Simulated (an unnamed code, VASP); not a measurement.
# One calculation of TaRu2, two programs

```
Ta Ru
1.0
     4.64235    0.00000    0.00000
    -2.32117    4.02039    0.00000
     0.00000    0.00000    2.66533
Ta Ru
1 2
Direct
  0.00000 0.00000 0.50000
  0.33333 0.66667 0.50000
  0.66667 0.33333 0.50000
```

Alike in both runs: functional PBE; k mesh 12 × 12 × 18; occupations gaussian, width 0.1 eV; no spin polarisation.

The unnamed code relaxed the structure, and its values are those at the end. VASP's run is a single point on that final structure, the one shown.

|  | VASP | unnamed code |
| --- | --- | --- |
| version | VASP 6.6.1 | unnamed code |
| potentials or method | VASP PAW PBE potentials, release 64 (Ta_pv, Ru_pv) | scalar-relativistic, plane waves, PAW |
| plane-wave cutoff (eV) | 520 | 420 |
| valence electrons in the cell | 39 | 45 |

|  | VASP | unnamed code | unnamed code less VASP |
| --- | --- | --- | --- |
| gap on the k mesh at the Fermi level (eV) | none | none | - |
| pressure (GPa) | 0.1 | 0.0 | -0.13 |

A gap of «none» marks a metal or a gap that the smearing closes. With one functional, cell and mesh, what is left measures potentials, basis and numerics. VASP's potentials hold 39 valence electrons a cell and the unnamed code's 45, so a difference there can come from the potentials and not from the codes.

Spin-orbit coupling is off throughout.

How long it took:

|  | unnamed code | VASP |
| --- | --- | --- |
| wall time | 158 s | not given |
| run on | 1 thread | 1 core |
| processor | Intel Xeon at 2.5 GHz (Skylake/Cascade Lake) | Intel Xeon 6975P-C (Granite Rapids) |
| launch command | `dft run input.yaml --threads 1 --pin off --max-ram 2560MiB --backend cpu --events-out ev --progress --plain --runs-dir out` | `mpirun -np 1 vasp_std > vasp.out` |

Each run was timed once on a host shared with other jobs, which can slow it. The unnamed code's time covers its whole relaxation, of 6 steps. The unnamed code was a development build. These times show the scale of the cost.
